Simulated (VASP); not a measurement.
# MgO in VASP: a series of runs

The runs below take MgO through single point, with LDA.

Everything below comes from runs of VASP 6.6.1. Logs are shortened: lines on timing, memory, paths and dates and some standing lists are left out, and cuts for length are marked.

## Step 1: The cell of the first run

The cell holds a slab with vacuum, 2 atoms: a = 3.333 Å, b = 3.333 Å, c = 28.000 Å, α = 90.00°, β = 90.00°, γ = 120.00°.

## Step 2: Single point, LDA

INCAR reads:

```
SYSTEM = MgO
ALGO = Normal
DIPOL = 0.5 0.5 0.500
EDIFF = 1E-6
ENCUT = 520
GGA = CA
GGA_COMPAT = .FALSE.
IDIPOL = 3
ISIF = 2
ISMEAR = 0
LASPH = .TRUE.
LCHARG = .FALSE.
LDIPOL = .TRUE.
LREAL = .FALSE.
LWAVE = .FALSE.
NBANDS = 11
NELM = 120
NELMDL = -8
PREC = Accurate
SIGMA = 0.02
```

KPOINTS reads:

```
k-points
0
G
  9 9 1
  0 0 0
```

POSCAR reads:

```
MgO
1.0
    3.3330000000      0.0000000000      0.0000000000
   -1.6665000000      2.8864626708      0.0000000000
    0.0000000000      0.0000000000     28.0000000000
Mg O
1 1
Direct
    0.3333333333      0.6666666667      0.5153035714
    0.6666666667      0.3333333333      0.4846964286
```

Potentials or basis: VASP PAW LDA potentials, release 64 (Mg, O).

Launch:

```bash
cat potpaw_LDA.64/Mg/POTCAR potpaw_LDA.64/O/POTCAR > POTCAR
mpirun -np 1 vasp_std > vasp.out
```

OUTCAR:

```text
SYSTEM = MgO
   EDIFF = 1E-6
   ENCUT = 520
   GGA = CA
   ISIF = 2
   ISMEAR = 0
   LASPH = .TRUE.
   LREAL = .FALSE.
   NELM = 120
   NELMDL = -8
   PREC = Accurate

 ion  position               nearest neighbor table
   1  0.333  0.667  0.515-   2 2.11   2 2.11   2 2.11
   2  0.667  0.333  0.485-   1 2.11   1 2.11   1 2.11

  LATTYP: Found a hexagonal cell.
 ALAT       =     3.3330000000
 C/A-ratio  =     8.4008400840

  Lattice vectors:

 A1 = (   3.3330000000,   0.0000000000,   0.0000000000)
 A2 = (  -1.6665000000,   2.8864626708,   0.0000000000)
 A3 = (   0.0000000000,   0.0000000000,  28.0000000000)

Analysis of symmetry for initial positions (statically):
=====================================================================
 Subroutine PRICEL returns:
 Original cell was already a primitive cell.

 Routine SETGRP: Setting up the symmetry group for a
 hexagonal supercell.

 Subroutine GETGRP returns: Found  6 space group operations
 (whereof  6 operations were pure point group operations)
 out of a pool of 24 trial point group operations.

The static configuration has the point symmetry C_3v.

Analysis of symmetry for dynamics (positions and initial velocities):
=====================================================================
 Subroutine PRICEL returns:
 Original cell was already a primitive cell.

 Routine SETGRP: Setting up the symmetry group for a
 hexagonal supercell.

 Subroutine GETGRP returns: Found  6 space group operations
 (whereof  6 operations were pure point group operations)
 out of a pool of 24 trial point group operations.

The dynamic configuration has the point symmetry C_3v.

 Subroutine INISYM returns: Found  6 space group operations
 (whereof  6 operations are pure point group operations),
 and found     1 'primitive' translations

----------------------------------------------------------------------------------------

                                     Primitive cell

  volume of cell :     269.3762

  direct lattice vectors                    reciprocal lattice vectors
     3.333000000  0.000000000  0.000000000     0.300030003  0.173222403  0.000000000
    -1.666500000  2.886462671  0.000000000     0.000000000  0.346444806  0.000000000
     0.000000000  0.000000000 28.000000000     0.000000000  0.000000000  0.035714286

  length of vectors
     3.333000000  3.333000000 28.000000000     0.346444806  0.346444806  0.035714286
[... 80 lines left out ...]
   NUPDOWN=      -1.0000    fix difference up-down
   EMIN   =  10.00;   EMAX   =-10.00  energy-range for DOS
   EFERMI =   0.00;   METHOD = LEGACY
   ISMEAR =     0;   SIGMA  =   0.02  broadening in eV -4-tet -1-fermi 0-gaus
   EFERMI_NEDOS =   21; number of points for ismear=-14 and -15
   IALGO  =     38    algorithm
   IMIX   =      4    mixing-type and parameters
     AMIX     =   0.40;   BMIX     =  1.00
     AMIX_MAG =   1.60;   BMIX_MAG =  1.00
  volume/ion in A,a.u.               =     134.69       908.92
  Fermi-wavevector in a.u.,A,eV,Ry     =   0.506973  0.958041  3.496995  0.257022
  Thomas-Fermi vector in A             =   1.518261
   LORBIT       =      0    0 simple, 1 ext, 2 COOP (PROOUT), +10 PAW based schemes
   GGA     = CA    functional components
   LHFCALC =     F    Hartree Fock is set to
   AEXX    =    0.0000 exact exchange contribution
   IVDW    =     0    specifies the selected vdW correction
   LEPSILON=     F    determine dielectric tensor
   LRPA    =     F    only Hartree local field effects (RPA)
 non-spin polarized calculation
 Gauss-broadening in eV      SIGMA  =   0.02
  energy-cutoff  :      520.00
  volume of cell :      269.38
 maximum number of plane-waves:      7305
 NGX is ok and might be reduce to    28
   NGX = 13   NGY = 13   NGZ =105

 number of electron       8.0000002 magnetization

 dipolmoment           0.000000      0.000000     -0.303752 electrons x Angstroem

 Free energy of the ion-electron system (eV)
  ---------------------------------------------------
  ext. energy  EPLUGINS =         0.00000000
  ---------------------------------------------------
  free energy    TOTEN  =       -10.03439585 eV

  energy without entropy =      -10.03439585  energy(sigma->0) =      -10.03439585

 E-fermi :  -5.1708     XC(G=0):  -1.5285

 val. band max:       -5.2904059624   @ k =   0.0000   0.0000   0.0000
 cond. band min:      -4.6422679725   @ k =   0.0000   0.0000   0.0000
 fundamental gap:      0.6481379899
 Fermi energy:        -5.1708075943

 k-point     1 :       0.0000    0.0000    0.0000
  band No.  band energies     occupation
      1     -20.3353      2.00000
      2      -7.5683      2.00000
      3      -5.2904      2.00000
      4      -5.2904      2.00000
      5      -4.6423      0.00000
      6      -2.2633      0.00000
      7      -1.6770      0.00000
      8      -0.7280      0.00000
      9       0.4806      0.00000
     10       1.6922      0.00000
     11       2.8921      0.00000
[... 141 lines left out ...]
 k-point    12 :       0.3333    0.3333    0.0000
  band No.  band energies     occupation
      1     -19.9402      2.00000
      2      -6.7813      2.00000
      3      -6.7322      2.00000
      4      -5.8547      2.00000
      5      -0.7921      0.00000
      6      -0.5172      0.00000
      7       0.6039      0.00000
      8       3.4337      0.00000
      9       3.6402      0.00000
     10       3.7549      0.00000
     11       4.1928      0.00000

------------------------ aborting loop because EDIFF is reached ----------------------------------------

 vacuum level on the upper side and lower side of the slab       (xc-potential included)        -2.859         2.794

  FORCE on cell =-STRESS in cart. coord.  units (eV):
  Direction    XX          YY          ZZ          XY          YZ          ZX
  --------------------------------------------------------------------------------------
  -------------------------------------------------------------------------------------
  Total       -2.8690620     -2.8690620     -3.7174824     -0.0000000      0.0000000      0.0000000
  in kB      -17.0644082    -17.0644082    -22.1105837     -0.0000000      0.0000000      0.0000000
  external PRESSURE =     -18.7464667 kB  Pullay stress =       0.0000000 kB

 VOLUME and BASIS-vectors are now :
 -----------------------------------------------------------------------------
  energy-cutoff  :      520.00
  volume of cell :      269.38
      direct lattice vectors                 reciprocal lattice vectors
     3.333000000  0.000000000  0.000000000     0.300030003  0.173222403  0.000000000
    -1.666500000  2.886462671  0.000000000     0.000000000  0.346444806  0.000000000
     0.000000000  0.000000000 28.000000000     0.000000000  0.000000000  0.035714286

 POSITION                                       TOTAL-FORCE (eV/Angst)
 -----------------------------------------------------------------------------------
     -0.00000      1.92431     14.42850         0.000000      0.000000     -4.351228
      1.66650      0.96215     13.57150        -0.000000      0.000000      4.351228
 -----------------------------------------------------------------------------------
    total drift:                                0.000000     -0.000000     -0.000072

  FREE ENERGIE OF THE ION-ELECTRON SYSTEM (eV)
  ---------------------------------------------------
  free  energy   TOTEN  =       -10.0343958523 eV

  energy  without entropy=      -10.0343958523  energy(sigma->0) =      -10.03439585

 vacuum level on the upper side and lower side of the slab        -2.259         3.479
```

OSZICAR:

```text
N       E                     dE             d eps       ncg     rms          rms(c)
DAV:   1     0.656798063179E+02    0.65680E+02   -0.25231E+03   272   0.466E+02
DAV:   2    -0.257123576522E+01   -0.68251E+02   -0.60681E+02   436   0.964E+01
DAV:   3    -0.136075619768E+02   -0.11036E+02   -0.11018E+02   327   0.552E+01
[... 19 lines left out ...]
DAV:  23    -0.100343868384E+02   -0.50999E-05   -0.14655E-07   328   0.154E-03    0.921E-04
DAV:  24    -0.100343932174E+02   -0.63789E-05   -0.77546E-07   282   0.178E-03    0.259E-04
DAV:  25    -0.100343942526E+02   -0.10352E-05   -0.24871E-08   317   0.406E-04    0.115E-04
DAV:  26    -0.100343955649E+02   -0.13123E-05   -0.32194E-08   264   0.551E-04    0.920E-05
DAV:  27    -0.100343958523E+02   -0.28741E-06   -0.36811E-09   311   0.211E-04
   1 F= -.10034396E+02 E0= -.10034396E+02  d E =-.821997E-19
```

Wall time 96 s (1 thread of Intel Xeon Platinum 8259CL at 2.50GHz (Skylake/Cascade Lake), shared host); peak memory 0.32 GiB.

Results:

```
Free energy            : -10.0344 eV
Largest force          : 4.351 eV/Å
Band gap on the k mesh : 0.65 eV
```

Forces on the atoms (eV/Å):
```
Mg   0.000  0.000 -4.351
O    0.000  0.000  4.351
```

Caveat: semilocal functionals underestimate gaps, and a narrow one can read as zero.

## Step 3: Single point, LDA

INCAR reads:

```
ALGO = Normal
DIPOL = 0.5 0.5 0.500
EDIFF = 1E-6
ENCUT = 520
GGA_COMPAT = False
IDIPOL = 3
ISIF = 2
ISMEAR = 0
LASPH = True
LCHARG = False
LDIPOL = True
LREAL = False
LWAVE = False
NBANDS = 11
NELM = 120
NELMDL = -8
PREC = Accurate
SIGMA = 0.02
```

KPOINTS reads:

```
k-points
0
Gamma
  9 9 1
```

POSCAR reads:

```
MgO
1.0
    3.3330000000      0.0000000000      0.0000000000
   -1.6665000000      2.8864626708      0.0000000000
    0.0000000000      0.0000000000     28.0000000000
Mg O
1 1
Direct
    0.3333333333      0.6666666667      0.5025535714
    0.6666666667      0.3333333333      0.4974464286
```

Potentials or basis: VASP PAW LDA potentials, release 64 (Mg, O).

Launch:

```bash
cat potpaw_LDA.64/Mg/POTCAR potpaw_LDA.64/O/POTCAR > POTCAR
mpirun -np 1 vasp_std > vasp.out
```

Wall time 74 s (1 thread of Intel Xeon Platinum 8259CL at 2.50GHz (Skylake/Cascade Lake), shared host); peak memory 0.32 GiB.

It converged, with:

```yaml
Free_energy: -11.9368 eV
Largest_force: 0.797 eV/Å
Band_gap_on_the_k_mesh: 3.09 eV (least direct gap 3.44 eV)
```

Forces on the atoms (eV/Å):
```
Mg   0.000  0.000 -0.797
O    0.000  0.000  0.797
```

Levels at points of the mesh, in eV from the valence-band top:
```csv
k point,band 2,band 3,band 4,band 5,band 6,band 7
"(0.00, 0.00, 0.00)",-0.97,-0.35,-0.35,3.09,5.14,5.50
```
